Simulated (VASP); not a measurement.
# HfNiO4: single point with PBE

The system is HfNiO4.

```
Hf Ni O
1.0
     4.07203    0.00000    0.00000
    -2.03602    3.52648    0.00000
     0.00000    0.00000    4.42923
Hf Ni O
1 1 4
Direct
  0.00000 0.00000 0.50000
  0.00000 0.00000 0.00000
  0.33333 0.66667 0.17712
  0.66667 0.33333 0.17712
  0.66667 0.33333 0.82288
  0.33333 0.66667 0.82288
```

The cell was generated, and may not be a known phase.

```
Program                : VASP 6.6.1
Task                   : single point
Functional             : PBE
Potentials or basis    : VASP PAW PBE potentials, release 64 (Hf_pv, Ni, O)
Cutoff                 : 520 eV
k mesh                 : 6 × 6 × 4
Occupations            : gaussian, width 0.1 eV
Spin                   : collinear spin, ferromagnetic start
Starting moments       : [0.0, 2.0, 0.0, 0.0, 0.0, 0.0] μB
Dipole correction      : no
Further INCAR settings : ALGO = Normal; EDIFF = 1e-06; NBANDS = 35
```

| Item | Value |
| --- | --- |
| Pressure | 2.5 GPa |
| Largest force | 1.565 eV/Å |
| Net moment | -0.69 μB per cell |
| Site moments | Hf +0.07; Ni -0.29; O -0.11 μB |
| Valence electrons inside the program's atomic spheres | Hf 8.01; Ni 9.31; O 4.82 |

Forces in eV/Å, atoms in the order of the input:
```
Hf   0.000  0.000  0.000
Ni   0.000  0.000  0.000
O    0.000  0.000  1.565
O    0.000  0.000  1.565
O    0.000  0.000 -1.565
O    0.000  0.000 -1.565
```

Stress tensor (GPa, compression positive):
```
0.56 0.00 0.00
0.00 0.56 0.00
0.00 0.00 6.28
```

Levels at points of the mesh, in eV from the Fermi level:
Spin up:
```csv
k point,band 17,band 18,band 19,band 20,band 21,band 22,band 23,band 24,band 25,band 26
"(0.00, 0.00, 0.00)",-2.84,-2.84,-0.12,-0.12,0.06,0.17,0.17,1.61,1.61,2.42
"(0.50, 0.00, 0.00)",-2.75,-1.11,-0.76,-0.44,-0.02,0.01,1.42,2.08,2.20,2.46
"(0.00, 0.00, 0.50)",-2.73,-2.09,-1.98,-0.06,-0.02,-0.02,0.07,0.07,1.95,2.03
"(0.50, 0.00, 0.50)",-2.02,-1.16,-0.78,-0.77,-0.75,-0.67,0.04,0.48,0.69,1.63
```
Spin down:
```csv
k point,band 20,band 21,band 22,band 23,band 24,band 25
"(0.00, 0.00, 0.00)",-0.47,-0.12,-0.12,-0.07,1.62,1.62
"(0.50, 0.00, 0.00)",-0.72,-0.35,-0.29,1.33,1.97,2.18
"(0.00, 0.00, 0.50)",-0.39,-0.39,-0.22,-0.22,0.00,1.83
"(0.50, 0.00, 0.50)",-1.02,-0.95,-0.78,-0.32,0.36,0.70
```

Run time: 80 s on 1 thread of Intel(R) Xeon(R) 6975P-C (Granite Rapids), on a shared host, peak memory 0.24 GiB.

Caveat: the stress differs along the axes, from 1 to 6 GPa; spin-orbit coupling is left out, which moves the levels of the heavy elements; a cell with one magnetic atom can't hold antiferromagnetic order, which such compounds often take; semilocal functionals often make such compounds metallic where correlation or magnetic order opens a gap, which also shifts bond lengths; forces of over 1 eV/Å act on the atoms, so gaps and moduli don't describe the material at rest. With open d or f shells a metallic result of PBE can be an artefact of self-interaction; +U or a hybrid may open a gap.
